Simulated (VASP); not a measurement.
Input of a VASP 6.6.1 run:

Contents of POSCAR:

```
WC
1.0
    2.9635046684      0.0000000000      0.0000000000
   -1.4817523342      2.5664703270      0.0000000000
    0.0000000000      0.0000000000      2.8922337321
W C
1 1
Direct
    0.0000000000      0.0000000000      0.0000000000
    0.6666666667      0.3333333333      0.5000000000
```

Contents of INCAR.step1:

```
SYSTEM = WC
PREC     = Accurate       ! precision mode
ENCUT    = 1430           ! plane-wave cutoff, eV
ISMEAR   = -1             ! smearing method
SIGMA    = 0.05           ! smearing width, eV
LREAL    = .False.        ! projectors in reciprocal space
LASPH    = .True.         ! aspherical terms in the spheres
NELM     = 120            ! most SCF steps
NBANDS   = 16             ! bands
GGA      = PE             ! functional
ALGO     = Normal         ! electronic algorithm
EDIFF    = 1E-5           ! SCF threshold, eV
LWAVE    = .True.         ! write WAVECAR
LCHARG   = .False.        ! write CHGCAR
GGA_COMPAT= .False.
```

The input INCAR.step2:

```
SYSTEM = WC
PREC     = Accurate       ! precision mode
ENCUT    = 1430           ! plane-wave cutoff, eV
EDIFF    = 1E-6           ! SCF threshold, eV
ISMEAR   = -1             ! smearing method
SIGMA    = 0.05           ! smearing width, eV
LREAL    = .False.        ! projectors in reciprocal space
LASPH    = .True.         ! aspherical terms in the spheres
NELM     = 120            ! most SCF steps
ALGO     = Normal         ! electronic algorithm
ISIF     = 2              ! what is computed and relaxed
LWAVE    = .False.        ! write WAVECAR
LCHARG   = .True.         ! write CHGCAR
METAGGA  = R2SCAN         ! meta-GGA
LMIXTAU  = .True.       
LELF     = .True.         ! ELF
LVHAR    = .True.       
NBANDS   = 16             ! bands
ISTART   = 1            
GGA_COMPAT= .False.
```

File KPOINTS:

```
Automatic mesh
0
Gamma
  10 10 9
  0 0 0
```

Potentials or basis: VASP PAW PBE potentials, release 64 (W_sv, C_h).

Run with:

```bash
$ cat potpaw_PBE.64/W_sv/POTCAR potpaw_PBE.64/C_h/POTCAR > POTCAR
$ cp INCAR.step1 INCAR
$ mpirun -np 1 vasp_std > vasp.out
$ cp INCAR.step2 INCAR
$ mpirun -np 1 vasp_std > vasp.out
```

**Question.** Estimate the band gap on the k mesh.

**Answer.** Zero (bands 9 and 10 overlap by 1.13 eV).

**Question.** What does it give for the pressure?

**Answer.** -18.3 GPa.

Stress tensor (GPa, compression positive):
```
-16.71   0.00   0.00
  0.00 -16.71   0.00
  0.00   0.00 -21.57
```

Caveat: the cell stands under tension; the PAW data sets were made with another functional, which shifts forces and pressure a little; spin-orbit coupling is left out, which moves the levels of the heavy elements.

Cost: the r2SCAN single point behind this (2 atoms in its input) took 7.5 min of wall time on one MPI rank of AMD EPYC 7R43 (Zen 3). The host was shared with other jobs.
